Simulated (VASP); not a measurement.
Ni: single point with LDA

The system is Ni.

```
Ni
1.0
     0.00000    1.71044    1.71044
     1.71044    0.00000    1.71044
     1.71044    1.71044    0.00000
Ni
1
Direct
  0.00000 0.00000 0.00000
```

| Item | Value |
| --- | --- |
| Program | VASP 6.6.1 |
| Task | single point |
| Functional | LDA |
| Potentials or basis | VASP PAW LDA potentials, release 64 (Ni) |
| Cutoff | 600 eV |
| k mesh | 4 × 4 × 4 |
| Occupations | fermi-dirac, width 0.1 eV |
| Spin | no spin polarisation |
| Dipole correction | no |
| Further INCAR settings | ALGO = Normal; EDIFF = 1e-06; NBANDS = 11 |

```
Pressure               : -2.7 GPa
Band gap on the k mesh : zero (band 5 reaches 10.25 eV, above the bottom of band 6 at 9.23 eV)
```

Levels at points of the mesh, in eV from the Fermi level:
```csv
k point,band 3,band 4,band 5,band 6,band 7,band 8
"(0.00, 0.00, 0.00)",-2.23,-2.23,-0.95,-0.95,24.56,29.02
"(0.50, 0.00, 0.00)",-2.26,-0.31,-0.12,-0.12,6.59,23.04
"(0.50, 0.50, 0.00)",-0.12,0.07,0.07,2.62,10.26,15.69
```

It took 3.6 s on 1 thread of Intel Xeon 8259CL (shared host), peak memory 0.11 GiB.

Caveat: the k points lie up to 0.80 Å⁻¹ apart; the run has no spin polarisation. Spin polarisation is off, so any magnetic state and its effect on volume and gap are missing.
